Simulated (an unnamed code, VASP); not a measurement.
One calculation of V, two programs

Contents of INCAR:

```
SYSTEM = V
PREC = Accurate ; ENCUT = 520
EDIFF = 1E-6 ; ISMEAR = -1
SIGMA = 0.1 ; LREAL = .False.
LASPH = .True. ; NELM = 100
ALGO = Normal ; ISIF = 2
LWAVE = .False. ; LCHARG = .True.
GGA = PS ; LELF = .True.
LVHAR = .True. ; NBANDS = 34
```

KPOINTS

```
regular mesh
0
Gamma
  16 16 4
  0 0 0
```

POSCAR

```
V
1.0
    2.6882398393      0.0000000000      0.0000000000
   -1.3441199196      2.3280839923      0.0000000000
    0.0000000000      0.0000000000      9.5529566199
V
4
Direct
    0.0000000000      1.0000000000      1.0000000000
    0.0000000000      1.0000000000      0.5000000000
    0.3333333333      0.6666666667      0.2500000000
    0.6666666667      0.3333333333      0.7500000000
```

Input for the unnamed code:

```yaml
crystal:
  lattice:
    - [2.6882398393, 0.0, 0.0]
    - [-1.3441199196, 2.3280839923, 0.0]
    - [0.0, 0.0, 9.5529566199]
  atoms:
    - { symbol: V, position: [0.0, 1.0, 1.0] }
    - { symbol: V, position: [0.0, 1.0, 0.5] }
    - { symbol: V, position: [0.3333333333, 0.6666666667, 0.25] }
    - { symbol: V, position: [0.6666666667, 0.3333333333, 0.75] }
hamiltonian:
  xc: pbesol
  pseudopotentials:
    kind: paw
    paw:
      V: "pseudopotentials/V.paw"
basis:
  ecutwfc: 420
  fft_grid_basis: typed
kpoints:
  mp_grid: { grid: [16, 16, 4], shift: [0, 0, 0] }
magnetization:
  spin_polarized: false
scf:
  occupations: { method: fermi_dirac, width: 0.1 }
  lower_state_search: "off"
output:
  stress: true
```

Alike in both runs: task single point; functional PBEsol; k mesh 16 × 16 × 4; occupations fermi-dirac, width 0.1 eV; no spin polarisation.

|  | VASP | unnamed code |
| --- | --- | --- |
| version | VASP 6.6.1 | unnamed code |
| potentials or method | VASP PAW PBE potentials, release 64 (V_sv) | plane waves (420 eV) with PAW, scalar-relativistic |
| plane-wave cutoff (eV) | 520 | 420 |
| valence electrons in the cell | 52 | 52 |

VASP gave:

| Property | Result |
| --- | --- |
| pressure (GPa) | -16.8 |
| traceless stress, the component that is largest in VASP (GPa) | -0.25 |

**Question.** What did the unnamed code give for the same quantities?

**Answer.** Pressure (GPa): -17.0; traceless stress, the component that is largest in VASP (GPa): -0.29.

VASP's potentials were made for PBE, not for PBEsol, and the unnamed code warns of the same on its side.
